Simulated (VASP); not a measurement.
# Ru36C (a cell with a defect) in VASP: single point with PBE

Aim: the single point of Ru36C (a cell with a defect) with PBE.

Program: VASP 6.6.1. These are calculated values, not measurements. Logs are shortened: lines on timing, memory, paths and dates and some standing lists are left out, and cuts for length are marked.

### Step 1. The cell of the first run

The cell holds a defect, 37 atoms: a = 8.168 Å, b = 8.168 Å, c = 8.574 Å, α = 90.00°, β = 90.00°, γ = 120.00°.

### Step 2. Single point, PBE

INCAR reads:

```
SYSTEM = Ru36C
PREC = Accurate
ENCUT = 520
EDIFF = 1E-6
ISMEAR = 1
SIGMA = 0.1
LREAL = Auto
LASPH = .TRUE.
NELM = 80
ALGO = Normal
ISIF = 2
LWAVE = .FALSE.
LCHARG = .TRUE.
GGA = PE
LELF = .TRUE.
LVHAR = .TRUE.
NBANDS = 278
LUSENCCL = .FALSE.
```

KPOINTS reads:

```
regular mesh
0
G
  2 2 2
  0 0 0
```

POSCAR reads:

```
Ru36C
1.0
    8.1680144700      0.0000000900      0.0000000000
   -4.0840073100      7.0737079900      0.0000000000
    0.0000000000      0.0000000000      8.5740128100
Ru C
36 1
Direct
    0.1094474788      0.2221006285      0.1253154181
    0.2035396960      0.0748121045      0.3761133872
    0.1094464993      0.2221006285      0.6269090237
    0.2217236802      0.1113047049      0.8761128735
    0.1095707565      0.5573840475      0.1202350665
    0.2036585618      0.4634369960      0.3761137371
    0.1095697304      0.5573851784      0.6319921745
    0.2218480298      0.4452215139      0.8761132233
    0.1095738597      0.8869239441      0.1201780337
    0.2253479649      0.7800755965      0.3761101215
    0.1095726820      0.8869228132      0.6320490907
    0.2246028255      0.7796930531      0.8761132233
    0.4448223286      0.2221228191      0.1253261482
    0.5589896682      0.1080423380      0.3761144369
    0.4448219992      0.2221233845      0.6268999265
    0.5533732136      0.1136252657      0.8761129901
    0.4448677848      0.5575101440      0.1253469086
    0.5920334222      0.4634114034      0.3761138537
    0.4448667019      0.5575104267      0.6268781164
    0.5555937402      0.4452476628      0.8761128735
    0.4467730412      0.8907561591      0.1233954303
    0.5589080471      0.7856180885      0.3761143203
    0.4467706444      0.8907560177      0.6288309942
    0.5533313396      0.7744646737      0.8761125236
    0.7762193801      0.2202283346      0.1233169373
    0.8812938183      0.1080861582      0.3761146702
    0.7762195127      0.2202303138      0.6289096039
    0.8924303732      0.1136239891      0.8761125236
    0.7799979706      0.5573551998      0.1202207208
    0.8868504621      0.4415132664      0.3761093051
    0.7799992189      0.5573564721      0.6320065202
    0.8872595032      0.4422818873      0.8761129901
    0.7761722664      0.8907820254      0.1234171237
    0.8869247604      0.7800589066      0.3761100049
    0.7761725958      0.8907814599      0.6288097673
    0.8873087186      0.7796845626      0.8761128735
    0.3331372143      0.3338124748      0.3761116377
```

Potentials or basis: VASP PAW PBE potentials, release 64 (Ru_pv, C).

Command:

```bash
cat potpaw_PBE.64/Ru_pv/POTCAR potpaw_PBE.64/C/POTCAR > POTCAR
mpirun -np 1 vasp_std > vasp.out
```

OUTCAR:

```text
SYSTEM = Ru36C
   PREC = Accurate
   ENCUT = 520
   EDIFF = 1E-6
   ISMEAR = 1
   LREAL = Auto
   LASPH = .TRUE.
   NELM = 80
   ISIF = 2
   GGA = PE

 ion  position               nearest neighbor table
   1  0.109  0.222  0.125-  28 2.63   4 2.66   8 2.66  37 2.67  26 2.69  25 2.71  33 2.71   5 2.74
                             9 2.74  13 2.74  17 2.74   6 2.75   2 2.75
   2  0.204  0.075  0.376-  37 1.83  10 2.50  34 2.50   9 2.57  11 2.57  15 2.75  13 2.75   3 2.75
                             1 2.75  14 2.78  26 2.78  18 3.17   6 3.17
   3  0.109  0.222  0.627-  28 2.63   4 2.66   8 2.66  37 2.67  26 2.69  27 2.71  35 2.71   7 2.74
                            11 2.74  15 2.74  19 2.74   6 2.75   2 2.75
   4  0.222  0.111  0.876-  11 2.63   9 2.63   1 2.66   3 2.66  15 2.66  13 2.66  28 2.70  16 2.70
                            36 2.72  12 2.72   8 2.73  20 2.73
   5  0.110  0.557  0.120-   6 2.57  12 2.62  32 2.62   8 2.63   9 2.69  29 2.69  10 2.70  30 2.70
                             1 2.74  17 2.74  25 2.74  21 2.74
   6  0.204  0.463  0.376-  37 1.83  10 2.50  30 2.50   5 2.57   7 2.57  19 2.75  17 2.75   3 2.75
                             1 2.75  22 2.78  26 2.78  18 3.17   2 3.17
   7  0.110  0.557  0.632-   6 2.57  12 2.62  32 2.62   8 2.63  11 2.69  31 2.69  10 2.70  30 2.70
                             3 2.74  19 2.74  27 2.74  23 2.74
   8  0.222  0.445  0.876-   5 2.63   7 2.63  17 2.66  19 2.66   1 2.66   3 2.66  24 2.70  28 2.70
                            12 2.72  32 2.72  20 2.73   4 2.73
   9  0.110  0.887  0.120-   2 2.57  12 2.62  36 2.62   4 2.63   5 2.69  29 2.69  10 2.70  34 2.70
[... 43 lines left out ...]
  31  0.780  0.557  0.632-  18 2.57  36 2.62  32 2.62  20 2.63   7 2.69  11 2.69  30 2.70  34 2.70
                            15 2.74  19 2.74  27 2.74  35 2.74
  32  0.887  0.442  0.876-   7 2.62  31 2.62  29 2.62   5 2.62  27 2.64  25 2.64  28 2.71  16 2.71
                             8 2.72  20 2.72  12 2.76  36 2.76
  33  0.776  0.891  0.123-  36 2.64  28 2.64  24 2.64  22 2.66  26 2.66  34 2.67  21 2.69  25 2.69
                            17 2.71   1 2.71   9 2.74  29 2.74
  34  0.887  0.780  0.376-   2 2.50  18 2.50  33 2.67  35 2.67  29 2.70  31 2.70   9 2.70  11 2.70
                            22 2.70  26 2.70  10 2.76  30 2.76
  35  0.776  0.891  0.629-  36 2.64  28 2.64  24 2.64  22 2.66  26 2.66  34 2.67  23 2.69  27 2.69
                            19 2.71   3 2.71  11 2.74  31 2.74
  36  0.887  0.780  0.876-  11 2.62   9 2.62  31 2.62  29 2.62  35 2.64  33 2.64  24 2.71  28 2.71
                             4 2.72  20 2.72  12 2.75  32 2.76
  37  0.333  0.334  0.376-  18 1.83   2 1.83   6 1.83  13 2.67  15 2.67  17 2.67  19 2.67   1 2.67
                             3 2.67

  LATTYP: Found a hexagonal cell.
 ALAT       =     8.1680144700
 C/A-ratio  =     1.0497058791

  Lattice vectors:

 A1 = (   8.1680144700,   0.0000000900,   0.0000000000)
 A2 = (  -4.0840073100,   7.0737079900,   0.0000000000)
 A3 = (   0.0000000000,   0.0000000000,   8.5740128100)

Analysis of symmetry for initial positions (statically):
=====================================================================
[... 196 lines left out ...]
   IALGO  =     38    algorithm
   IMIX   =      4    mixing-type and parameters
     AMIX     =   0.40;   BMIX     =  1.00
     AMIX_MAG =   1.60;   BMIX_MAG =  1.00
  volume/ion in A,a.u.               =      13.39        90.35
  Fermi-wavevector in a.u.,A,eV,Ry     =   1.650872  3.119696 37.081038  2.725379
  Thomas-Fermi vector in A             =   2.739748
   LORBIT       =      0    0 simple, 1 ext, 2 COOP (PROOUT), +10 PAW based schemes
   GGA     = PE    functional components
   LHFCALC =     F    Hartree Fock is set to
   AEXX    =    0.0000 exact exchange contribution
   IVDW    =     0    specifies the selected vdW correction
   LEPSILON=     F    determine dielectric tensor
   LRPA    =     F    only Hartree local field effects (RPA)
 non-spin polarized calculation
 Methfessel and Paxton  Order N= 1 SIGMA  =   0.10
  energy-cutoff  :      520.00
  volume of cell :      495.39
 maximum number of plane-waves:     13352
 NGX is ok and might be reduce to    64

 number of electron     508.0000031 magnetization

 Free energy of the ion-electron system (eV)
  ---------------------------------------------------
  ext. energy  EPLUGINS =         0.00000000
  ---------------------------------------------------
  free energy    TOTEN  =      -337.08501815 eV

  energy without entropy =     -337.08526907  energy(sigma->0) =     -337.08510179

 E-fermi :  12.9956     XC(G=0): -14.0925

 val. band max:       12.9836312909   @ k =   0.0000   0.0000   0.5000
 cond. band min:      13.0321434337   @ k =   0.0000   0.5000   0.0000
 fundamental gap:      0.0485121427
 Fermi energy:        12.9955739504

 k-point     1 :       0.0000    0.0000    0.0000
  band No.  band energies     occupation
      1     -30.8779      2.00000
      2     -30.8761      2.00000
      3     -30.8670      2.00000
      4     -30.7455      2.00000
      5     -30.6620      2.00000
      6     -30.6617      2.00000
[... 2141 lines left out ...]
    265      13.3813     -0.00000
    266      13.4122     -0.00000
 [bands above 266 left out]

------------------------ aborting loop because EDIFF is reached ----------------------------------------

  FORCE on cell =-STRESS in cart. coord.  units (eV):
  Direction    XX          YY          ZZ          XY          YZ          ZX
  --------------------------------------------------------------------------------------
  -------------------------------------------------------------------------------------
  Total       30.8950164     30.9486524      5.3491394      0.0267374      0.0000000      0.0000000
  in kB       99.9197307    100.0931987     17.3000253      0.0864734      0.0000000      0.0000000
  external PRESSURE =      72.4376516 kB  Pullay stress =       0.0000000 kB

 VOLUME and BASIS-vectors are now :
 -----------------------------------------------------------------------------
  energy-cutoff  :      520.00
  volume of cell :      495.39
      direct lattice vectors                 reciprocal lattice vectors
     8.168014470  0.000000090  0.000000000     0.122428774  0.070684287 -0.000000000
    -4.084007310  7.073707990  0.000000000    -0.000000002  0.141368571  0.000000000
     0.000000000  0.000000000  8.574012810     0.000000000 -0.000000000  0.116631503

 POSITION                                       TOTAL-FORCE (eV/Angst)
 -----------------------------------------------------------------------------------
     -0.01309      1.57108      1.07446         0.005580      0.000714      0.003053
      1.35698      0.52920      3.22480        -0.007091     -0.016138      0.000000
     -0.01310      1.57108      5.37513         0.005580      0.000714     -0.003053
      1.35647      0.78734      7.51180         0.002421      0.006343      0.000000
     -1.38138      3.94277      1.03090        -0.000148      0.000307     -0.003234
     -0.22919      3.27822      3.22480        -0.028343      0.004439      0.000000
[... 29 lines left out ...]
      4.06331      5.51526      7.51180        -0.000069     -0.003474      0.000000
      1.35778      2.36129      3.22479        -0.026255     -0.011164      0.000000
 -----------------------------------------------------------------------------------
    total drift:                                0.007944     -0.009507     -0.355262

  FREE ENERGIE OF THE ION-ELECTRON SYSTEM (eV)
  ---------------------------------------------------
  free  energy   TOTEN  =      -337.0850181473 eV

  energy  without entropy=     -337.0852690714  energy(sigma->0) =     -337.08510179
```

OSZICAR:

```text
N       E                     dE             d eps       ncg     rms          rms(c)
DAV:   1     0.713802339878E+04    0.71380E+04   -0.30484E+05  4520   0.204E+03
DAV:   2     0.539327021045E+02   -0.70841E+04   -0.69819E+04  4472   0.655E+02
[... 12 lines left out ...]
DAV:  15    -0.337084985069E+03    0.19714E-02   -0.11730E-02  5944   0.405E-01    0.166E-01
DAV:  16    -0.337085375555E+03   -0.39049E-03   -0.42220E-03  6008   0.225E-01    0.215E-01
DAV:  17    -0.337085051014E+03    0.32454E-03   -0.25144E-03  5992   0.188E-01    0.670E-02
DAV:  18    -0.337085033109E+03    0.17904E-04   -0.32316E-04  6104   0.546E-02    0.391E-02
DAV:  19    -0.337085017681E+03    0.15428E-04   -0.11660E-04  6008   0.376E-02    0.131E-02
DAV:  20    -0.337085019132E+03   -0.14509E-05   -0.13091E-05  4944   0.127E-02    0.110E-02
DAV:  21    -0.337085018147E+03    0.98507E-06   -0.71523E-06  4648   0.105E-02
   1 F= -.33708502E+03 E0= -.33708510E+03  d E =0.250924E-03
```

stdout:

```text
Offloading initialized ...    1 GPUs detected
 POSCAR found type information on POSCAR RuC
 POSCAR found :  2 types and      37 ions
 scaLAPACK will be used selectively (only on CPU)
 LDA part: xc-table for (Slater+PW92), standard interpolation
 POSCAR, INCAR and KPOINTS ok, starting setup
 FFT: planning ... GRIDC
 FFT: planning ... GRID_SOFT
 FFT: planning ... GRID
 WAVECAR not read
 entering main loop
```

Run time: 12 min. Hardware: 1 × NVIDIA H100 80GB with 1 thread of AMD EPYC 7R13 (Zen 3), shared host; peak memory 1.9 GiB.

Results:

```yaml
Free_energy: -337.0850 eV
Pressure: 7.2 GPa
Largest_force: 0.052 eV/Å
Band_gap_on_the_k_mesh: zero (bands 254 and 255 overlap by 0.28 eV)
```

Forces in eV/Å, atoms in the order of the input:
```
Ru   0.006  0.001  0.003
Ru  -0.007 -0.016  0.000
Ru   0.006  0.001 -0.003
Ru   0.002  0.006  0.000
Ru   0.000  0.000 -0.003
Ru  -0.028  0.004  0.000
Ru   0.000  0.000  0.003
Ru   0.002 -0.005  0.000
Ru  -0.001  0.003  0.002
Ru   0.007 -0.003  0.000
Ru  -0.001  0.003 -0.002
Ru  -0.004 -0.003  0.000
Ru  -0.004  0.001  0.001
Ru  -0.003 -0.001  0.000
Ru  -0.004  0.001 -0.001
Ru  -0.003 -0.003  0.000
Ru   0.000 -0.003 -0.001
Ru   0.046  0.025  0.000
Ru   0.000 -0.003  0.001
Ru   0.000 -0.006  0.000
Ru  -0.001  0.000 -0.006
Ru   0.001  0.006  0.000
Ru  -0.001  0.000  0.006
Ru  -0.001  0.003  0.000
Ru   0.002 -0.002  0.003
Ru   0.000 -0.005  0.000
Ru   0.002 -0.002 -0.003
Ru   0.003 -0.003  0.000
Ru  -0.001  0.002 -0.004
Ru   0.007  0.001  0.000
Ru  -0.001  0.002  0.004
Ru  -0.002  0.010  0.000
Ru   0.006  0.000 -0.006
Ru  -0.004  0.002  0.000
Ru   0.006  0.000  0.006
Ru   0.000 -0.003  0.000
C   -0.026 -0.011  0.000
```

Levels at points of the mesh, in eV from the Fermi level:
```
           k point  band 250  band 251  band 252  band 253  band 254  band 255  band 256  band 257  band 258  band 259
(0.00, 0.00, 0.00)     -0.04     -0.04      0.06      0.07      0.21      0.25      0.25      0.27      0.29      0.29
(0.50, 0.00, 0.00)     -0.70     -0.49     -0.20      0.04      0.04      0.14      0.18      0.21      0.23      0.25
(0.00, 0.50, 0.00)     -0.71     -0.49     -0.20      0.04      0.04      0.14      0.18      0.21      0.23      0.25
(0.50, 0.50, 0.00)     -0.70     -0.50     -0.21      0.04      0.04      0.14      0.18      0.21      0.23      0.25
(0.00, 0.00, 0.50)     -0.18     -0.17     -0.17     -0.17     -0.13     -0.07     -0.07     -0.01      0.04      0.09
(0.50, 0.00, 0.50)     -0.33     -0.15     -0.12     -0.11     -0.05     -0.05     -0.04      0.04      0.06      0.06
(0.00, 0.50, 0.50)     -0.33     -0.15     -0.12     -0.11     -0.05     -0.05     -0.04      0.04      0.06      0.06
(0.50, 0.50, 0.50)     -0.33     -0.15     -0.12     -0.11     -0.05     -0.05     -0.04      0.04      0.06      0.06
```

Caveat: the k points lie up to 0.44 Å⁻¹ apart.

The gap in the log of VASP goes by the Fermi energy; the results here count the filled bands.